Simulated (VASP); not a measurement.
The system is Cr.

```
Cr
1.0
     2.96890    0.00000    0.00000
     0.00000    2.96890    0.00000
     0.00000    0.00000    2.96890
Cr
2
Direct
  0.00000 0.00000 0.00000
  0.50000 0.50000 0.50000
```

Base run:

- Program: VASP 6.6.1
- Functional: PBEsol
- Potentials or basis: VASP PAW PBE potentials, release 64 (Cr_pv)
- Cutoff: 500 eV
- k mesh: 9 × 9 × 9
- Occupations: gaussian, width 0.1 eV
- Spin: collinear spin, ferromagnetic start
- Starting moments: [3.45, 3.45] μB
- Fixed moment: 7.2 μB

Its results: pressure 33.8 GPa; site moments Cr +3.29 μB.

Question: The run is repeated on the same cell with these changes: fixed moment from 7.2 μB to 2.4 μB; moments at the start from [3.45, 3.45] to [1.18, 1.18]. What comes out?

Answer: Pressure -22.1 GPa; site moments Cr +1.11 μB.

Caveats: the PAW data sets were made with another functional, which shifts forces and pressure a little; the total moment is fixed, so each spin has its own Fermi level and the state may be an excited one; the cell stands under pressure (at least some runs); the cell stands under tension (at least some runs).

Run times: of two timed runs behind this (PBEsol single point; inputs of 2 atoms), the shorter took 42 s of wall time and the longer 55 s, on one MPI rank of Intel Xeon 8481C. Launch command: `mpirun -np 1 vasp_std > vasp.out`. The hosts were shared with other jobs, which can slow a run.
